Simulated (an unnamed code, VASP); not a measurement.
## Ce in VASP and in the unnamed code

INCAR

```
PREC     = Accurate       # precision mode
ENCUT    = 500            # plane-wave cutoff, eV
EDIFF    = 1E-6           # SCF threshold, eV
ISMEAR   = 1              # smearing method
SIGMA    = 0.03           # smearing width, eV
LREAL    = False          # projectors in reciprocal space
LASPH    = True           # aspherical terms in the spheres
NELM     = 200            # most SCF steps
ALGO     = Normal         # electronic algorithm
ISIF     = 2              # what is computed and relaxed
LWAVE    = False          # write WAVECAR
LCHARG   = True           # write CHGCAR
GGA      = CA             # functional
LELF     = True           # ELF
LVHAR    = True         
NBANDS   = 12             # bands
GGA_COMPAT= False        
LMAXMIX  = 6              # l up to which the mixer works
```

File KPOINTS:

```
Automatic mesh
0
Gamma
  12 12 12
```

The input POSCAR:

```
Ce
1.0
    0.0000000000      2.2649297842      2.2649297842
    2.2649297842      0.0000000000      2.2649297842
    2.2649297842      2.2649297842      0.0000000000
Ce
1
Direct
    0.0000000000      0.0000000000      0.0000000000
```

Input for the unnamed code:

```yaml
crystal:
  lattice:
    - [0.0, 2.2649297842, 2.2649297842]
    - [2.2649297842, 0.0, 2.2649297842]
    - [2.2649297842, 2.2649297842, 0.0]
  atoms:
    - { symbol: Ce, position: [0.0, 0.0, 0.0] }
hamiltonian:
  xc: lda
  pseudopotentials:
    kind: paw
    paw:
      Ce: "pseudopotentials/Ce.paw"
basis:
  ecutwfc: 420
  fft_grid_basis: typed
kpoints:
  mp_grid: { grid: [12, 12, 12], shift: [0, 0, 0] }
magnetization:
  spin_polarized: false
scf:
  occupations: { method: cold, width: 0.03 }
  lower_state_search: "off"
output:
  stress: true
  write_density: true
  write_potential: true
  elf: true
  volumetric_format: npy
```

Alike in both runs: task single point; functional LDA; k mesh 12 × 12 × 12; no spin polarisation.

|  | VASP | unnamed code |
| --- | --- | --- |
| version | VASP 6.6.1 | unnamed code |
| potentials or method | VASP PAW LDA potentials, release 64 (Ce) | plane waves (420 eV) with PAW, scalar-relativistic |
| plane-wave cutoff (eV) | 500 | 420 |
| occupations | methfessel-paxton of order 1, width 0.03 eV | cold, width 0.03 eV |
| valence electrons in the cell | 12 | 12 |

The unnamed code gave:

| Property | Result |
| --- | --- |
| pressure (GPa) | -0.3 |

Problem. Estimate VASP's values.

Solution. Pressure (GPa): -0.9.

The unnamed code warns that its potentials were made for another functional, while VASP's fit it. LDA's correlation is that of Perdew and Zunger in VASP and of Perdew and Wang (1992) in the unnamed code.

Spin-orbit coupling is off throughout.

Run times:

|  | VASP | unnamed code |
| --- | --- | --- |
| wall time | not given | 1.6 s |
| run on | 1 core | 2 threads |
| processor | Intel Xeon 8259CL | Arm Neoverse V1 |
| launch command | `mpirun -np 1 vasp_std > vasp.out` | `dft run input.yaml --threads 2 --pin off --max-ram 5120MiB --backend cpu --events-out ev --progress --plain --runs-dir out` |

Each time is that of a single run on a host shared with other jobs, which can slow it. A run may also have computed things that aren't shown. The unnamed code was a development build. These times show the scale of the cost.
